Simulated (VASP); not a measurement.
Crystal: Se.

```
Se
1.0
     4.63807    0.00000    0.00000
    -2.31903    4.01669    0.00000
     0.00000    0.00000    5.09039
Se
3
Cartesian
  0.9957 0.0000 1.6968
  -0.4978 0.8623 3.3936
  1.8212 3.1544 0.0000
```

| Item | Value |
| --- | --- |
| Program | VASP 6.6.1 |
| Task | relaxation of shape and atoms at fixed volume |
| Functional | PBE |
| Potentials or basis | VASP PAW PBE potentials, release 64 (Se) |
| Cutoff | 600 eV |
| k mesh | 6 × 6 × 6 |
| Occupations | gaussian, width 0.02 eV |
| Spin | no spin polarisation |

At the start: pressure -1.2 GPa; volume 31.61 Å³/atom.

Q: Where does the relaxation end?

A: Over 6 steps the energy falls by 2.9 meV/atom; space group P3_121 (No. 152, to 0.1 Å) before and after.

Step by step:
| step | energy change (eV) | largest force (eV/Å) | pressure (GPa) | volume (Å³) |
| --- | --- | --- | --- | --- |
| 1 | 0.0000 | 0.2451 | -1.25 | 94.83 |
| 2 | -0.0074 | 0.0542 | -0.53 | 94.83 |
| 3 | -0.0080 | 0.0206 | -0.25 | 94.83 |
| 4 | -0.0080 | 0.0265 | -0.23 | 94.83 |
| 5 | -0.0084 | 0.0165 | -0.21 | 94.83 |
| 6 | -0.0086 | 0.0028 | -0.19 | 94.83 |

Final structure:
```cif
data_structure
_symmetry_space_group_name_H-M 'P 1'
_symmetry_Int_Tables_number 1
_cell_length_a 4.6672
_cell_length_b 4.6672
_cell_length_c 5.0271
_cell_angle_alpha 90.000
_cell_angle_beta 90.000
_cell_angle_gamma 120.000
_cell_volume 94.83
loop_
_atom_site_label
_atom_site_type_symbol
_atom_site_fract_x
_atom_site_fract_y
_atom_site_fract_z
_atom_site_occupancy
Se1 Se 0.21155 0.00000 0.33333 1
Se2 Se 0.00000 0.21155 0.66667 1
Se3 Se 0.78845 0.78845 0.00000 1
```

Timing: the PBE cell relaxation behind this (3 atoms in its input) needed 2.3 min of wall time on one MPI rank of Intel Xeon Platinum 8488C (Sapphire Rapids). Command: `mpirun -np 1 vasp_std > vasp.out`. The host was shared with other jobs.
